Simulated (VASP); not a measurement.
# HCl in VASP: notebook

The runs below take HCl through single point, with PBE+D3(BJ).

Program: VASP 6.6.1. These are calculated values, not measurements. Logs are shortened: lines on timing, memory, paths and dates and some standing lists are left out, and cuts for length are marked.

### 1 The cell of the first run

The cell holds a disordered packing, 12 atoms: a = 6.739 Å, b = 6.739 Å, c = 6.739 Å, α = 90.00°, β = 90.00°, γ = 90.00°.

### 2 Single point, PBE+D3(BJ)

INCAR reads:

```
PREC = Accurate ; ENCUT = 400
EDIFF = 1E-6 ; ISMEAR = -1
SIGMA = 0.02 ; LREAL = F
LASPH = T ; NELM = 120
ALGO = Normal ; ISIF = 2
LWAVE = F ; LCHARG = F
GGA = PE ; IVDW = 12
NBANDS = 36 ; GGA_COMPAT = F
```

KPOINTS reads:

```
Automatic mesh
0
Gamma
  1 1 1
```

POSCAR reads:

```
HCl
1.0
    6.7386640000      0.0000000000      0.0000000000
    0.0000000000      6.7386640000      0.0000000000
    0.0000000000      0.0000000000      6.7386640000
Cl H
6 6
Direct
    0.0893648949      1.0277259706      1.1836322452
    1.2350816126      0.7517662255      0.4765633069
    0.3793333515      0.4131531117      0.7623024386
    0.5394392716      0.1003611398      0.2724130480
    0.8740308168      0.1129303969      0.6331967286
    0.8024290868      0.4946826255      0.1591710167
   -0.0068559584      1.1809610926      1.1909333957
    1.4391428331      0.7690099996      0.5243620991
    0.4723043025      0.3280917404      0.8960381464
    0.3934904604     -0.0266521673      0.2693857417
    0.7347302076      0.0689008979      0.5004998023
    0.9757720521      0.5208005622      0.2451227721
```

Potentials or basis: VASP PAW PBE potentials, release 64 (Cl, H).

Run with:

```sh
cat potpaw_PBE.64/Cl/POTCAR potpaw_PBE.64/H/POTCAR > POTCAR
mpirun -np 1 vasp_gam > vasp.out
```

OUTCAR:

```text
PREC = Accurate
   ENCUT = 400
   EDIFF = 1E-6
   ISMEAR = -1
   LREAL = F
   LASPH = T
   NELM = 120
   ISIF = 2
   GGA = PE
   IVDW = 12
 IVDW          = 12

 ion  position               nearest neighbor table
   1  0.089  0.028  0.184-   7 1.22
   2  0.235  0.752  0.477-   8 1.42
   3  0.379  0.413  0.762-   9 1.24
   4  0.539  0.100  0.272-  10 1.30
   5  0.874  0.113  0.633-  11 1.33
   6  0.802  0.495  0.159-  12 1.32
   7  0.993  0.181  0.191-   1 1.22
   8  0.439  0.769  0.524-   2 1.42
   9  0.472  0.328  0.896-   3 1.24
  10  0.393  0.973  0.269-   4 1.30
  11  0.735  0.069  0.500-   5 1.33
  12  0.976  0.521  0.245-   6 1.32

  LATTYP: Found a simple cubic cell.
 ALAT       =     6.7386640000

  Lattice vectors:

 A1 = (   6.7386640000,   0.0000000000,   0.0000000000)
 A2 = (   0.0000000000,   6.7386640000,   0.0000000000)
 A3 = (   0.0000000000,   0.0000000000,   6.7386640000)

Analysis of symmetry for initial positions (statically):
=====================================================================
 Subroutine PRICEL returns:
 Original cell was already a primitive cell.

 Routine SETGRP: Setting up the symmetry group for a
 simple cubic supercell.

 Subroutine GETGRP returns: Found  1 space group operations
 (whereof  1 operations were pure point group operations)
 out of a pool of 48 trial point group operations.

The static configuration has the point symmetry C_1 .

Analysis of symmetry for dynamics (positions and initial velocities):
=====================================================================
 Subroutine PRICEL returns:
 Original cell was already a primitive cell.

 Routine SETGRP: Setting up the symmetry group for a
 simple cubic supercell.

 Subroutine GETGRP returns: Found  1 space group operations
 (whereof  1 operations were pure point group operations)
 out of a pool of 48 trial point group operations.

The dynamic configuration has the point symmetry C_1 .

 Subroutine INISYM returns: Found  1 space group operations
 (whereof  1 operations are pure point group operations),
 and found     1 'primitive' translations

----------------------------------------------------------------------------------------

                                     Primitive cell

  volume of cell :     306.0000

  direct lattice vectors                    reciprocal lattice vectors
     6.738664000  0.000000000  0.000000000     0.148397368  0.000000000  0.000000000
     0.000000000  6.738664000  0.000000000     0.000000000  0.148397368  0.000000000
     0.000000000  0.000000000  6.738664000     0.000000000  0.000000000  0.148397368

  length of vectors
     6.738664000  6.738664000  6.738664000     0.148397368  0.148397368  0.148397368

  position of ions in fractional coordinates (direct lattice)
     0.089364895  0.027725971  0.183632245
     0.235081613  0.751766225  0.476563307
     0.379333352  0.413153112  0.762302439
     0.539439272  0.100361140  0.272413048
     0.874030817  0.112930397  0.633196729
     0.802429087  0.494682625  0.159171017
     0.993144042  0.180961093  0.190933396
     0.439142833  0.769010000  0.524362099
     0.472304302  0.328091740  0.896038146
     0.393490460  0.973347833  0.269385742
     0.734730208  0.068900898  0.500499802
     0.975772052  0.520800562  0.245122772

  ion indices of the primitive-cell ions
   primitive index   ion index
                 1           1
                 2           2
                 3           3
                 4           4
                 5           5
                 6           6
                 7           7
                 8           8
                 9           9
                10          10
                11          11
                12          12

----------------------------------------------------------------------------------------

 KPOINTS: Automatic mesh

Automatic generation of k-mesh.
 Grid dimensions read from file:
 generate k-points for:    1    1    1

 Generating k-lattice:

  Cartesian coordinates                     Fractional coordinates (reciprocal lattice)
     0.148397368  0.000000000  0.000000000     1.000000000  0.000000000  0.000000000
     0.000000000  0.148397368  0.000000000     0.000000000  1.000000000  0.000000000
     0.000000000  0.000000000  0.148397368     0.000000000  0.000000000  1.000000000

  Length of vectors
     0.148397368  0.148397368  0.148397368

  Shift w.r.t. Gamma in fractional coordinates (k-lattice)
     0.000000000  0.000000000  0.000000000

 Subroutine IBZKPT returns following result:
 ===========================================

 Found      1 irreducible k-points:

 Following reciprocal coordinates:
            Coordinates               Weight
  0.000000  0.000000  0.000000      1.000000
   k-points           NKPTS =      1   k-points in BZ     NKDIM =      1   number of bands    NBANDS=     36
   number of dos      NEDOS =    301   number of ions     NIONS =     12
   total plane-waves  NPLWV = 110592
   dimension x,y,z NGX =    48 NGY =   48 NGZ =   48
   dimension x,y,z NGXF=    96 NGYF=   96 NGZF=   96
   ions per type =               6   6
   NGX,Y,Z   is equivalent  to a cutoff of  11.84, 11.84, 11.84 a.u.
   NGXF,Y,Z  is equivalent  to a cutoff of  23.68, 23.68, 23.68 a.u.
 SYSTEM =  unknown system
   PREC   = accura    normal or accurate (medium, high low for compatibility)
   ISTART =      0    job   : 0-new  1-cont  2-samecut
   ICHARG =      2    charge: 1-file 2-atom 10-const
   ISPIN  =      1    spin polarized calculation?
   LNONCOLLINEAR =      F non collinear calculations
   LSORBIT =      F    spin-orbit coupling
   LASPH  =      T    aspherical Exc in radial PAW
   ENCUT  =  400.0 eV  29.40 Ry    5.42 a.u.  10.99 10.99 10.99*2*pi/ulx,y,z
   NELM   =    120;   NELMIN=  2; NELMDL= -5     # of ELM steps
   EDIFF  = 0.1E-05   stopping-criterion for ELM
   LREAL  =      F    real-space projection
   EDIFFG = 0.1E-04   stopping-criterion for IOM
   NSW    =      0    number of steps for IOM
   IBRION =     -1    ionic relax: 0-MD 1-quasi-New 2-CG
   NFREE  =      0    steps in history (QN), initial steepest desc. (CG)
   ISIF   =      2    stress and relaxation
   ISYM   =      2    0-nonsym 1-usesym 2-fastsym
   POTIM  = 0.5000    time-step for ionic-motion
   TEBEG  =    0.0;   TEEND  =   0.0 temperature during run
   PSTRESS=    0.0 pullay stress
   NELECT =      48.0000    total number of electrons
   NUPDOWN=      -1.0000    fix difference up-down
   EMIN   =  10.00;   EMAX   =-10.00  energy-range for DOS
   EFERMI =   0.00;   METHOD = LEGACY
   ISMEAR =    -1;   SIGMA  =   0.02  broadening in eV -4-tet -1-fermi 0-gaus
   EFERMI_NEDOS =   21; number of points for ismear=-14 and -15
   IALGO  =     38    algorithm
   IMIX   =      4    mixing-type and parameters
     AMIX     =   0.40;   BMIX     =  1.00
     AMIX_MAG =   1.60;   BMIX_MAG =  1.00
  volume/ion in A,a.u.               =      25.50       172.08
  Fermi-wavevector in a.u.,A,eV,Ry     =   0.882907  1.668452 10.606069  0.779524
  Thomas-Fermi vector in A             =   2.003601
   LORBIT       =      0    0 simple, 1 ext, 2 COOP (PROOUT), +10 PAW based schemes
   GGA     = PE    functional components
   LHFCALC =     F    Hartree Fock is set to
   AEXX    =    0.0000 exact exchange contribution
   IVDW    =    12    specifies the selected vdW correction
   LEPSILON=     F    determine dielectric tensor
   LRPA    =     F    only Hartree local field effects (RPA)
 non-spin polarized calculation
  energy-cutoff  :      400.00
  volume of cell :      306.00
 maximum number of plane-waves:      2749
 NGX is ok and might be reduce to    42

 number of electron      48.0000000 magnetization

 Free energy of the ion-electron system (eV)
  ---------------------------------------------------
  ext. energy  EPLUGINS =         0.00000000
  ---------------------------------------------------
  free energy    TOTEN  =       -35.64120868 eV

  energy without entropy =      -35.64120868  energy(sigma->0) =      -35.64120868

 E-fermi :  -2.6622     XC(G=0):  -6.0419

 val. band max:       -3.1934756130   @ k =   0.0000   0.0000   0.0000
 cond. band min:       1.2262765744   @ k =   0.0000   0.0000   0.0000
 fundamental gap:      4.4197521874
 Fermi energy:        -2.6621855128

 k-point     1 :       0.0000    0.0000    0.0000
  band No.  band energies     occupation
      1     -18.0352      2.00000
      2     -17.5683      2.00000
      3     -17.3791      2.00000
      4     -17.3673      2.00000
      5     -17.1880      2.00000
      6     -16.5506      2.00000
[... 28 lines left out ...]
     35       6.2075      0.00000
     36       6.4289      0.00000

------------------------ aborting loop because EDIFF is reached ----------------------------------------

 Edisp (eV)   -0.75009

 E8    (eV) :    -0.2244

  FORCE on cell =-STRESS in cart. coord.  units (eV):
  Direction    XX          YY          ZZ          XY          YZ          ZX
  --------------------------------------------------------------------------------------
  -------------------------------------------------------------------------------------
  Total       0.86964     4.22335     2.34856    -2.97222    -2.68690     0.61719
  in kB       4.55333    22.11293    12.29678   -15.56218   -14.06828     3.23152
  external pressure =       12.99 kB  Pullay stress =        0.00 kB

 VOLUME and BASIS-vectors are now :
 -----------------------------------------------------------------------------
  energy-cutoff  :      400.00
  volume of cell :      306.00
      direct lattice vectors                 reciprocal lattice vectors
     6.738664000  0.000000000  0.000000000     0.148397368  0.000000000  0.000000000
     0.000000000  6.738664000  0.000000000     0.000000000  0.148397368  0.000000000
     0.000000000  0.000000000  6.738664000     0.000000000  0.000000000  0.148397368

 POSITION                                       TOTAL-FORCE (eV/Angst)
 -----------------------------------------------------------------------------------
      0.60220      0.18684      1.23744         0.447263     -1.884719     -1.042306
      1.58414      5.06590      3.21140         2.811935     -0.191669      0.950516
      2.55620      2.78410      5.13690        -0.782677      0.658516     -1.003142
      3.63510      0.67630      1.83570         0.203482      0.164512     -0.153578
      5.88980      0.76100      4.26690        -0.399514     -0.081543     -0.043360
      5.40730      3.33350      1.07260         0.660318      0.148912      0.321996
      6.69246      1.21944      1.28664        -1.332559      2.172040     -0.104121
      2.95924      5.18210      3.53350        -2.574432     -0.475544     -0.478448
      3.18270      2.21090      6.03810         0.878045     -0.902928      1.223654
      2.65160      6.55906      1.81530         0.243946      0.148067      0.147167
      4.95110      0.46430      3.37270         0.410363      0.215062      0.456432
      6.57540      3.50950      1.65180        -0.566170      0.029294     -0.274809
 -----------------------------------------------------------------------------------
    total drift:                               -0.000605     -0.000867     -0.000081

  FREE ENERGIE OF THE ION-ELECTRON SYSTEM (eV)
  ---------------------------------------------------
  free  energy   TOTEN  =       -36.3912980417 eV

  energy  without entropy=      -36.3912980417  energy(sigma->0) =      -36.39129804
```

It took 17 s on 1 thread of Intel Xeon (Emerald Rapids), shared host; peak memory 0.31 GiB.

Results:

```yaml
Free_energy: -36.3913 eV
Pressure: 1.3 GPa
Largest_force: 2.974 eV/Å
Dispersion_energy_per_atom: -0.063 eV
```

Forces in eV/Å, atoms in the order of the input:
```
Cl   0.447 -1.885 -1.042
Cl   2.812 -0.192  0.951
Cl  -0.783  0.659 -1.003
Cl   0.203  0.165 -0.154
Cl  -0.400 -0.082 -0.043
Cl   0.660  0.149  0.322
H   -1.333  2.172 -0.104
H   -2.574 -0.476 -0.478
H    0.878 -0.903  1.224
H    0.244  0.148  0.147
H    0.410  0.215  0.456
H   -0.566  0.029 -0.275
```

Levels at points of the mesh, in eV from the Fermi level:
```tsv
k point	band 22	band 23	band 24	band 25	band 26	band 27
(0.00, 0.00, 0.00)	-1.01	-0.82	-0.53	3.89	5.06	5.71
```

Caveat: the k points lie up to 0.93 Å⁻¹ apart, too coarse for converged energies, forces and pressures.

### 3 Single point, PBE+D3(BJ)

INCAR reads:

```
SYSTEM = HCl
ALGO = Normal ; EDIFF = 1E-6
ENCUT = 400 ; GGA = PE
GGA_COMPAT = .False. ; ISIF = 2
ISMEAR = -1 ; IVDW = 12
LASPH = .True. ; LCHARG = .True.
LELF = .True. ; LREAL = .False.
LVHAR = .True. ; LWAVE = .False.
NBANDS = 36 ; NELM = 120
PREC = Accurate ; SIGMA = 0.02
```

KPOINTS reads:

```
k-points
0
Gamma
  1 1 1
  0 0 0
```

POSCAR reads:

```
HCl
1.0
    6.7386640000      0.0000000000      0.0000000000
    0.0000000000      6.7386640000      0.0000000000
    0.0000000000      0.0000000000      6.7386640000
Cl H
6 6
Direct
    0.0382716812      1.0542445802      1.0724677770
    1.3049322536      0.7815050580      0.5581966989
    0.4398349584      0.3612882316      0.8261875054
    0.5418136295      0.1547487751      0.2781263467
    0.9028347459      0.1058221630      0.6234321818
    0.7558768326      0.5072815620      0.1917442389
    0.2086021799      1.1507919077      1.1336520117
    1.2577864099      0.9751636229      0.5541454508
    0.3964435680      0.3587357969      0.6315643576
    0.4510537994      0.0006232689      0.3772854679
    0.8141821584      0.0754155423      0.4472399870
    0.6102841750      0.5844927125      0.2537743387
```

Potentials or basis: VASP PAW PBE potentials, release 64 (Cl, H).

Run with:

```sh
cat potpaw_PBE.64/Cl/POTCAR potpaw_PBE.64/H/POTCAR > POTCAR
mpirun -np 1 vasp_gam > vasp.out
```

It took 21 s on 1 thread of Intel Xeon 8481C, shared host; peak memory 0.31 GiB.

It converged, with:

```yaml
Free_energy: -36.5284 eV
Pressure: -0.1 GPa
Largest_force: 4.124 eV/Å
Dispersion_energy_per_atom: -0.064 eV
```

Forces in eV/Å, atoms in the order of the input:
```
Cl   1.961  0.802  0.733
Cl  -0.063  1.224 -0.121
Cl  -0.334  0.003 -1.538
Cl  -1.159 -1.526  0.937
Cl  -0.530 -0.129 -1.163
Cl   3.676 -1.093 -1.517
H   -1.679 -0.986 -0.695
H   -0.232 -1.248  0.300
H    0.277 -0.012  1.389
H    0.728  0.842 -0.852
H    0.568  0.327  1.137
H   -3.213  1.796  1.390
```

Stress tensor (GPa, compression positive):
```
 0.89 -1.38 -1.27
-1.38 -0.35 -0.05
-1.27 -0.05 -0.72
```

Levels at points of the mesh, in eV from the Fermi level:
| k point | band 22 | band 23 | band 24 | band 25 | band 26 | band 27 |
| --- | --- | --- | --- | --- | --- | --- |
| (0.00, 0.00, 0.00) | -0.80 | -0.64 | -0.49 | 4.27 | 5.62 | 5.92 |

Caveat: the k points lie up to 0.93 Å⁻¹ apart, too coarse for converged energies, forces and pressures; the atoms stand as in a frame of molecular dynamics.
